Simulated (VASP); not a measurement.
# Li (Pm-3m) in VASP: single point with LDA

Aim: the single point of Li with LDA.

Everything below comes from runs of VASP 6.6.1. Logs are shortened: lines on timing, memory, paths and dates and some standing lists are left out, and cuts for length are marked.

## 1. The cell of the first run

Symmetry: Pm-3m, No. 221, cubic system. Conventional cell: a = 2.778 Å, b = 2.778 Å, c = 2.778 Å, α = 90.00°, β = 90.00°, γ = 90.00°. Li (site symmetry m-3m) has 6 Li at 2.78 Å within 3.7 Å.

This isn't the form of Li at room conditions, which is bcc.

## 2. Single point, LDA

Input file INCAR:

```
SYSTEM = Li
  PREC = Accurate
  ENCUT = 520
  EDIFF = 1E-6
  ISMEAR = 0
  SIGMA = 0.15
  LREAL = .FALSE.
  LASPH = .TRUE.
  NELM = 80
  ALGO = Fast
  ISIF = 2
  LWAVE = .FALSE.
  LCHARG = .FALSE.
  NBANDS = 8
```

Input file KPOINTS:

```
regular mesh
0
G
  22 22 22
  0 0 0
```

Input file POSCAR:

```
Li
1.0
   -0.9259839470      1.8519678940      1.8519678940
    1.8519678940     -0.9259839470      1.8519678940
    1.8519678940      1.8519678940     -0.9259839470
Li
1
Direct
    0.0000000000      0.0000000000      0.0000000000
```

Potentials or basis: VASP PAW LDA potentials, release 64 (Li_sv).

Command:

```bash
$ cat potpaw_LDA.64/Li_sv/POTCAR > POTCAR
$ mpirun -np 1 vasp_std > vasp.out
```

OUTCAR:

```text
SYSTEM = Li
   PREC = Accurate
   ENCUT = 520
   EDIFF = 1E-6
   ISMEAR = 0
   LREAL = .FALSE.
   LASPH = .TRUE.
   NELM = 80
   ISIF = 2

 ion  position               nearest neighbor table
   1  0.000  0.000  0.000-

  LATTYP: Found a simple cubic cell.
 ALAT       =     2.7779518410

  Lattice vectors:

 A1 = (  -0.9259839470,   1.8519678940,   1.8519678940)
 A2 = (   1.8519678940,  -0.9259839470,   1.8519678940)
 A3 = (   1.8519678940,   1.8519678940,  -0.9259839470)

Analysis of symmetry for initial positions (statically):
=====================================================================
 Subroutine PRICEL returns:
 Original cell was already a primitive cell.

 Routine SETGRP: Setting up the symmetry group for a
 simple cubic supercell.

 Subroutine GETGRP returns: Found 48 space group operations
 (whereof 48 operations were pure point group operations)
 out of a pool of 48 trial point group operations.

The static configuration has the point symmetry O_h .

Analysis of symmetry for dynamics (positions and initial velocities):
=====================================================================
 Subroutine PRICEL returns:
 Original cell was already a primitive cell.

 Routine SETGRP: Setting up the symmetry group for a
 simple cubic supercell.

 Subroutine GETGRP returns: Found 48 space group operations
 (whereof 48 operations were pure point group operations)
 out of a pool of 48 trial point group operations.

The dynamic configuration has the point symmetry O_h .

 Subroutine INISYM returns: Found 48 space group operations
 (whereof 48 operations are pure point group operations),
 and found     1 'primitive' translations

----------------------------------------------------------------------------------------

                                     Primitive cell

  volume of cell :      21.4375

  direct lattice vectors                    reciprocal lattice vectors
    -0.925983947  1.851967894  1.851967894    -0.119992481  0.239984962  0.239984962
     1.851967894 -0.925983947  1.851967894     0.239984962 -0.119992481  0.239984962
     1.851967894  1.851967894 -0.925983947     0.239984962  0.239984962 -0.119992481

  length of vectors
     2.777951841  2.777951841  2.777951841     0.359977443  0.359977443  0.359977443

  position of ions in fractional coordinates (direct lattice)
     0.000000000  0.000000000  0.000000000

  ion indices of the primitive-cell ions
   primitive index   ion index
                 1           1

----------------------------------------------------------------------------------------

 KPOINTS: regular mesh

Automatic generation of k-mesh.
 Grid dimensions read from file:
 generate k-points for:   22   22   22

 Generating k-lattice:

  Cartesian coordinates                     Fractional coordinates (reciprocal lattice)
    -0.005454204  0.010908407  0.010908407     0.045454545  0.000000000  0.000000000
     0.010908407 -0.005454204  0.010908407     0.000000000  0.045454545  0.000000000
     0.010908407  0.010908407 -0.005454204     0.000000000  0.000000000  0.045454545

  Length of vectors
     0.016362611  0.016362611  0.016362611

  Shift w.r.t. Gamma in fractional coordinates (k-lattice)
     0.000000000  0.000000000  0.000000000

 Subroutine IBZKPT returns following result:
 ===========================================

 Found    364 irreducible k-points:

 Following reciprocal coordinates:
            Coordinates               Weight
  0.000000  0.000000  0.000000      1.000000
  0.045455  0.000000  0.000000      6.000000
  0.090909  0.000000  0.000000      6.000000
  0.136364  0.000000  0.000000      6.000000
  0.181818  0.000000  0.000000      6.000000
  0.227273  0.000000  0.000000      6.000000
[... 16 lines left out ...]
  0.500000  0.045455  0.000000     12.000000
  0.090909  0.090909  0.000000     12.000000
 [... further k-points ...]
   k-points           NKPTS =    364   k-points in BZ     NKDIM =    364   number of bands    NBANDS=      8
   number of dos      NEDOS =    301   number of ions     NIONS =      1
   total plane-waves  NPLWV =  13824
   dimension x,y,z NGX =    24 NGY =   24 NGZ =   24
   dimension x,y,z NGXF=    48 NGYF=   48 NGZF=   48
   ions per type =               1
   NGX,Y,Z   is equivalent  to a cutoff of  14.36, 14.36, 14.36 a.u.
   NGXF,Y,Z  is equivalent  to a cutoff of  28.73, 28.73, 28.73 a.u.
 SYSTEM =  Li
   PREC   = accura    normal or accurate (medium, high low for compatibility)
   ISTART =      0    job   : 0-new  1-cont  2-samecut
   ICHARG =      2    charge: 1-file 2-atom 10-const
   ISPIN  =      1    spin polarized calculation?
   LNONCOLLINEAR =      F non collinear calculations
   LSORBIT =      F    spin-orbit coupling
   LASPH  =      T    aspherical Exc in radial PAW
   ENCUT  =  520.0 eV  38.22 Ry    6.18 a.u.   5.17  5.17  5.17*2*pi/ulx,y,z
   NELM   =     80;   NELMIN=  2; NELMDL= -5     # of ELM steps
   EDIFF  = 0.1E-05   stopping-criterion for ELM
   LREAL  =      F    real-space projection
   EDIFFG = 0.1E-04   stopping-criterion for IOM
   NSW    =      0    number of steps for IOM
   IBRION =     -1    ionic relax: 0-MD 1-quasi-New 2-CG
   NFREE  =      0    steps in history (QN), initial steepest desc. (CG)
   ISIF   =      2    stress and relaxation
   ISYM   =      2    0-nonsym 1-usesym 2-fastsym
   POTIM  = 0.5000    time-step for ionic-motion
   TEBEG  =    0.0;   TEEND  =   0.0 temperature during run
   PSTRESS=    0.0 pullay stress
   NELECT =       3.0000    total number of electrons
   NUPDOWN=      -1.0000    fix difference up-down
   EMIN   =  10.00;   EMAX   =-10.00  energy-range for DOS
   EFERMI =   0.00;   METHOD = LEGACY
   ISMEAR =     0;   SIGMA  =   0.15  broadening in eV -4-tet -1-fermi 0-gaus
   EFERMI_NEDOS =   21; number of points for ismear=-14 and -15
   IALGO  =     68    algorithm
   IMIX   =      4    mixing-type and parameters
     AMIX     =   0.40;   BMIX     =  1.00
     AMIX_MAG =   1.60;   BMIX_MAG =  1.00
  volume/ion in A,a.u.               =      21.44       144.67
  Fermi-wavevector in a.u.,A,eV,Ry     =   0.849944  1.606162  9.828924  0.722406
  Thomas-Fermi vector in A             =   1.965845
   LORBIT       =      0    0 simple, 1 ext, 2 COOP (PROOUT), +10 PAW based schemes
   GGA     = CA    functional components
   LHFCALC =     F    Hartree Fock is set to
   AEXX    =    0.0000 exact exchange contribution
   IVDW    =     0    specifies the selected vdW correction
   LEPSILON=     F    determine dielectric tensor
   LRPA    =     F    only Hartree local field effects (RPA)
 non-spin polarized calculation
 RMM-DIIS sequential band-by-band and
 Gauss-broadening in eV      SIGMA  =   0.15
  energy-cutoff  :      520.00
  volume of cell :       21.44
 maximum number of plane-waves:       597
 NGX is ok and might be reduce to    24

 number of electron       3.0000011 magnetization

 Free energy of the ion-electron system (eV)
  ---------------------------------------------------
  ext. energy  EPLUGINS =         0.00000000
  ---------------------------------------------------
  free energy    TOTEN  =        -1.92023711 eV

  energy without entropy =       -1.91567174  energy(sigma->0) =       -1.91795443

 E-fermi :   0.4188     XC(G=0):  -7.0023

 val. band max:        0.4056965012   @ k =   0.5000   0.1818   0.0455
 cond. band min:       0.4359835318   @ k =   0.3182   0.2727   0.2273
 fundamental gap:      0.0302870306
 Fermi energy:         0.4187956169

 k-point     1 :       0.0000    0.0000    0.0000
  band No.  band energies     occupation
      1     -45.5534      2.00000
      2      -2.9499      2.00000
      3      11.8114      0.00000
      4      11.8114      0.00000
      5      11.8114      0.00000
      6      14.3203      0.00000
      7      14.3203      0.00000
      8      20.1531      0.00000

 k-point     2 :       0.0455    0.0000    0.0000
  band No.  band energies     occupation
      1     -45.5531      2.00000
      2      -2.9202      2.00000
      3      11.1931      0.00000
      4      11.8460      0.00000
      5      11.8460      0.00000
      6      14.3596      0.00000
      7      14.9833      0.00000
      8      20.1334      0.00000

 k-point     3 :       0.0909    0.0000    0.0000
  band No.  band energies     occupation
      1     -45.5519      2.00000
      2      -2.8311      2.00000
      3      10.0630      0.00000
      4      11.9495      0.00000
      5      11.9495      0.00000
      6      14.4775      0.00000
      7      16.2292      0.00000
      8      20.0967      0.00000

 k-point     4 :       0.1364    0.0000    0.0000
  band No.  band energies     occupation
      1     -45.5500      2.00000
      2      -2.6831      2.00000
      3       8.8741      0.00000
      4      12.1204      0.00000
      5      12.1204      0.00000
      6      14.6735      0.00000
      7      17.5109      0.00000
      8      20.1317      0.00000

 k-point     5 :       0.1818    0.0000    0.0000
  band No.  band energies     occupation
      1     -45.5477      2.00000
      2      -2.4775      2.00000
      3       7.7171      0.00000
      4      12.3556      0.00000
      5      12.3556      0.00000
      6      14.9471      0.00000
      7      18.4195      0.00000
      8      20.5473      0.00000
[... 177 lines left out ...]
 k-point    22 :       0.4545    0.0455    0.0000
  band No.  band energies     occupation
      1     -45.5338      2.00000
      2      -0.3585      2.00000
      3       2.5411      0.00000
      4      14.0720      0.00000
      5      14.4635      0.00000
      6      17.3428      0.00000
      7      18.3048      0.00000
      8      19.6197      0.00000

 k-point    23 :       0.5000    0.0455    0.0000
  band No.  band energies     occupation
      1     -45.5334      2.00000
      2      -0.2099      2.00000
      3       2.3276      0.00000
      4      14.1992      0.00000
      5      14.5695      0.00000
      6      17.2382      0.00000
      7      18.6131      0.00000
      8      19.3497      0.00000

 k-point    24 :       0.0909    0.0909    0.0000
  band No.  band energies     occupation
      1     -45.5503      2.00000
      2      -2.7114      2.00000
      3       9.6894      0.00000
      4      10.8401      0.00000
      5      12.0873      0.00000
      6      15.6287      0.00000
      7      17.0349      0.00000
      8      19.9564      0.00000

 [... further k-points ...]

------------------------ aborting loop because EDIFF is reached ----------------------------------------

  FORCE on cell =-STRESS in cart. coord.  units (eV):
  Direction    XX          YY          ZZ          XY          YZ          ZX
  --------------------------------------------------------------------------------------
  -------------------------------------------------------------------------------------
  Total       -0.1892600     -0.1892600     -0.1892600     -0.0000000     -0.0000000     -0.0000000
  in kB      -14.1447472    -14.1447472    -14.1447472     -0.0000000     -0.0000000     -0.0000000
  external PRESSURE =     -14.1447472 kB  Pullay stress =       0.0000000 kB

 VOLUME and BASIS-vectors are now :
 -----------------------------------------------------------------------------
  energy-cutoff  :      520.00
  volume of cell :       21.44
      direct lattice vectors                 reciprocal lattice vectors
    -0.925983947  1.851967894  1.851967894    -0.119992481  0.239984962  0.239984962
     1.851967894 -0.925983947  1.851967894     0.239984962 -0.119992481  0.239984962
     1.851967894  1.851967894 -0.925983947     0.239984962  0.239984962 -0.119992481

 POSITION                                       TOTAL-FORCE (eV/Angst)
 -----------------------------------------------------------------------------------
      0.00000      0.00000      0.00000        -0.000000     -0.000000      0.000000
 -----------------------------------------------------------------------------------
    total drift:                                0.000000      0.000000     -0.000000

  FREE ENERGIE OF THE ION-ELECTRON SYSTEM (eV)
  ---------------------------------------------------
  free  energy   TOTEN  =        -1.9202371132 eV

  energy  without entropy=       -1.9156717450  energy(sigma->0) =       -1.91795443
```

Run time: 18 s. Hardware: 1 thread of Intel Xeon 6975P-C (Granite Rapids), shared host; peak memory 0.16 GiB.

What came out:

```
Free energy            : -1.9202 eV
Band gap on the k mesh : zero (an odd number of electrons rules out a gap without spin polarisation)
```

Levels at points of the mesh, in eV from the Fermi level:
```csv
k point,band 1,band 2,band 3,band 4,band 5,band 6
"(0.00, 0.00, 0.00)",-45.97,-3.37,11.39,11.39,11.39,13.90
"(0.50, 0.00, 0.00)",-45.95,-0.67,1.89,14.12,14.12,17.53
"(0.50, 0.50, 0.00)",-45.93,3.00,3.00,5.63,7.90,16.39
"(0.50, 0.50, 0.50)",-45.92,6.30,6.30,6.30,9.88,9.88
```

Caveat: the cutoff is under 1.25 times the usual one of these potentials, so pressure, stress and relaxed cells hold a basis-set (Pulay) error.

The gap in the log of VASP goes by the Fermi energy; the results here count the filled bands.